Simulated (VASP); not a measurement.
A run of VASP 6.6.1 is set up as follows.

The input INCAR:

```
PREC = Accurate
ENCUT = 600
EDIFF = 1E-6
ISMEAR = -1
SIGMA = 0.005
LREAL = False
LASPH = True
NELM = 200
ALGO = Normal
ISIF = 2
LWAVE = False
LCHARG = False
ISPIN = 2
MAGMOM = 2.6 0
LORBIT = 11
LMAXMIX = 4
GGA = CA
NBANDS = 18
GGA_COMPAT = False
```

File KPOINTS:

```
Automatic mesh
0
Gamma
  6 6 6
```

The input POSCAR:

```
FeAs
1.0
    0.0000000000      2.3825966751      2.3825966751
    2.3825966751      0.0000000000      2.3825966751
    2.3825966751      2.3825966751      0.0000000000
Fe As
1 1
Direct
    0.0000000000      0.0000000000      0.0000000000
    0.5000000000      0.5000000000      0.5000000000
```

Potentials or basis: VASP PAW LDA potentials, release 64 (Fe, As).

Run with:

```bash
$ cat potpaw_LDA.64/Fe/POTCAR potpaw_LDA.64/As/POTCAR > POTCAR
$ mpirun -np 1 vasp_std > vasp.out
```

Task: What does it give for the site moments?

Result: Fe +1.13; As -0.03 μB.

Task: Predict the net moment.

Result: 1.11 μB per cell.

Task: Estimate the pressure.

Result: -0.5 GPa.

Caveat: the k points lie up to 0.38 Å⁻¹ apart; a cell with one magnetic atom can't hold antiferromagnetic order, which such compounds often take.

Run time: the LDA single point behind this (2 atoms in its input) took 21 s of wall time on one MPI rank of Intel Xeon 8481C. The host was shared with other jobs, which can slow a run.
